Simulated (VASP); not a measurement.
Set up this calculation in VASP 6.6.1, as the native input.

```
Task                   : single point
Functional             : PBE
Potentials or basis    : VASP PAW PBE potentials, release 64 (Si, C)
Cutoff                 : 600 eV
k mesh                 : 4 × 4 × 4
Occupations            : gaussian, width 0.2 eV
Spin                   : no spin polarisation
Dipole correction      : no
Further INCAR settings : ALGO = Normal; EDIFF = 1e-06; NBANDS = 26
```

The structure of Si5C3 lies in POSCAR:

```
Si5C3
1.0
   -3.0940323224      3.0940323224      2.7407569558
    3.0940323224     -3.0940323224      2.7407569558
    3.0940323224      3.0940323224     -2.7407569558
Si C
5 3
Direct
    0.5000000000      0.5000000000      0.0000000000
    0.2223039883      0.2223039883      0.4446079767
    0.7776960117      0.7776960117      0.5553920233
    0.7776960117      0.2223039883      0.0000000000
    0.2223039883      0.7776960117      0.0000000000
    1.0076612263      0.5076612263      0.5000000000
    0.4923387737     -0.0076612263      0.5000000000
    0.2500000000      0.7500000000      0.5000000000
```

The cell was generated, and may not be a known phase.

One way to write it, as run:

INCAR

```
SYSTEM = Si5C3
PREC = Accurate
ENCUT = 600
EDIFF = 1E-6
ISMEAR = 0
SIGMA = 0.2
LREAL = .False.
LASPH = .True.
NELM = 120
ALGO = Normal
ISIF = 2
LWAVE = .False.
LCHARG = .False.
GGA = PE
NBANDS = 26
GGA_COMPAT = .False.
```

KPOINTS

```
regular mesh
0
Gamma
  4 4 4
  0 0 0
```

Potentials or basis: VASP PAW PBE potentials, release 64 (Si, C).

The run is started by

```sh
$ cat potpaw_PBE.64/Si/POTCAR potpaw_PBE.64/C/POTCAR > POTCAR
$ mpirun -np 1 vasp_std > vasp.out
```

It gave:

```
Pressure               : -0.2 GPa
Largest force          : 0.092 eV/Å
Band gap on the k mesh : zero (bands 16 and 17 overlap by 1.98 eV)
```

Caveat: the k points lie up to 0.38 Å⁻¹ apart, too coarse for converged energies and pressures of a metal.

Run time: 52 s on 1 thread of Intel Xeon 8481C, with other jobs on the host, peak memory 0.26 GiB.
